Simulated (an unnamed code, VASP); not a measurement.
## SnSe2 in VASP and in the unnamed code

```
Sn Se
1.0
     3.83519    0.00000    0.00000
    -1.91760    3.32137    0.00000
     0.00000    0.00000   30.06503
Sn Se
1 2
Cartesian
  0.0000 0.0000 9.0000
  0.0000 2.2142 10.5736
  1.9176 1.1071 7.4264
```

Alike in both runs: task single point; functional r2SCAN; k mesh 12 × 12 × 1; no spin polarisation.

```csv
,VASP,unnamed code
version,VASP 6.6.1,unnamed code
potentials or method,"VASP PAW PBE potentials, release 64 (Sn_d, Se)","plane waves, PAW"
plane-wave cutoff (eV),520,500
occupations,"gaussian, width 0.01 eV",fixed
valence electrons in the cell,26,46
```

VASP gave:

```
gap on the k mesh at the Fermi level (eV) : 1.14
rms of the force components (eV/Å)        : 0.006
```

Problem. Estimate the unnamed code's values.

Solution. gap on the k mesh at the Fermi level (eV): 1.14; rms of the force components (eV/Å): 0.000.

VASP's potentials were made for PBE, not for r2SCAN. Atom by atom the forces differ by 0.006 eV/Å (rms over components). VASP's potentials hold 26 valence electrons a cell and the unnamed code's 46, so a difference there can come from the potentials and not from the codes.

Run times:

- unnamed code: 8.4 s of wall time on 4 threads of an Intel Xeon 6975P-C (Granite Rapids), started by `dft run input.yaml --threads 4 --pin off --max-ram 5529MiB --backend cpu --events-out ev --progress --plain --runs-dir out`.

Each time is that of a single run on a shared host, so it is rough. A run may also have computed things that aren't shown. The unnamed code was a development build. These times show the scale of the cost.
